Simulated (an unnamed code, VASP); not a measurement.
**AlCu3 in VASP and in the unnamed code**

```
Al Cu
1.0
     3.64182    0.00000    0.00000
     0.00000    3.64182    0.00000
     0.00000    0.00000    3.64182
Al Cu
1 3
Direct
  0.01303 0.00000 0.00000
  0.50753 0.50000 0.00000
  0.50753 0.00000 0.50000
  0.97941 0.50000 0.50000
```

Change from the starting cell: mode 7 (199.8 1/cm) frozen in, largest displacement +0.075 Å.

Alike in both runs: task single point; functional r2SCAN; k mesh 14 × 14 × 14; occupations gaussian, width 0.15 eV; no spin polarisation.

|  | VASP | unnamed code |
| --- | --- | --- |
| version | VASP 6.6.1 | unnamed code |
| potentials or method | VASP PAW PBE potentials, release 64 (Al, Cu) | scalar-relativistic, plane waves, PAW |
| plane-wave cutoff (eV) | 520 | 500 |
| valence electrons in the cell | 36 | 60 |

|  | VASP | unnamed code | unnamed code less VASP |
| --- | --- | --- | --- |
| gap on the k mesh at the Fermi level (eV) | none | none | - |
| pressure (GPa) | 0.8 | 0.5 | -0.29 |
| traceless stress, the component that is largest in VASP (GPa) | -0.08 | 0.01 | +0.094 |
| rms of the force components (eV/Å) | 0.233 | 0.235 | +0.0018 |

VASP's potentials were made for PBE, not for r2SCAN. Atom by atom the forces differ by 0.002 eV/Å (rms over components). A gap of «none» marks a metal or a gap that the smearing closes. VASP's potentials hold 36 valence electrons a cell and the unnamed code's 60, so a difference there can come from the potentials and not from the codes.

Time and hardware:

|  | VASP | unnamed code |
| --- | --- | --- |
| wall time | not given | 41 s |
| run on | 1 core | 2 threads |
| processor | virtual AMD Turin | virtual AMD Turin (Zen 5) |
| launch command | `mpirun -np 1 vasp_std > vasp.out` | `dft run input.yaml --threads 2 --pin off --max-ram 5120MiB --backend cpu --events-out ev --progress --plain --runs-dir out` |

Each run was timed once on a shared host, so it is rough. A run may also have computed things that aren't shown. The unnamed code was a development build.
